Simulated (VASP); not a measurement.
Runs of VASP 6.6.1 on AcS. The structure is that of space group P6_3/mmc (No. 194), or close to it. The cells are those of the table. 

| task | cell | k mesh | cutoff (eV) | gap on the mesh (eV) | pressure (GPa) |
| --- | --- | --- | --- | --- | --- |
| single point | a = 4.025, b = 4.025, c = 7.630 Å, angles 90.0, 90.0, 120.0°, 4 atoms | 10 × 10 × 4 | 520 | none | (a) |
| single point | a = 4.614, b = 4.614, c = 6.431 Å, angles 90.0, 90.0, 120.0°, 4 atoms | 6 × 6 × 4 | 520 | none | -0.1 |
| single point | a = 4.090, b = 4.090, c = 7.665 Å, angles 90.0, 90.0, 120.0°, 4 atoms | 10 × 10 × 4 | 520 | none | 0.3 |
| relaxation of shape and atoms at fixed volume | relaxed from a = 4.031, b = 4.031, c = 7.607 Å, angles 90.0, 90.0, 120.0°, 4 atoms | 10 × 10 × 4 | 600 | none | 3.2 |
| relaxation of shape and atoms at fixed volume | relaxed from a = 4.084, b = 4.084, c = 7.687 Å, angles 90.0, 90.0, 120.0°, 4 atoms | 10 × 10 × 4 | 600 | none | 0.2 |

Alike in all rows: level PBEsol; potentials or basis VASP PAW PBE potentials, release 64 (Ac, S); no spin polarisation; smearing gaussian 0.05 eV.

**Question.** Estimate the missing entries.

**Answer.** (a) 3.1.

Caveats: the PAW data sets were made with another functional, which shifts forces and pressure a little; spin-orbit coupling is left out, which moves the levels of the heavy elements; the cell stands under pressure (at least some runs); the stress differs along the axes, from -7 to 14 GPa (at least some runs).

A k mesh can miss the band edges, and the runs leave out spin-orbit coupling on Ac.

A gap of «none» marks levels without a gap at the run's occupations.

Wall time of the runs with 4 atoms in the input: PBEsol cell relaxation (2 runs), 96 s to 2.5 min each; PBEsol single point (3 runs), 59 s to 2.3 min each. They ran on one MPI rank of Intel Xeon 6975P-C (Granite Rapids) or Intel Xeon Platinum 8488C (Sapphire Rapids). Launch command: `mpirun -np 1 vasp_std > vasp.out`. Each time covers all that its run computed. The hosts were shared with other jobs, which can slow a run.
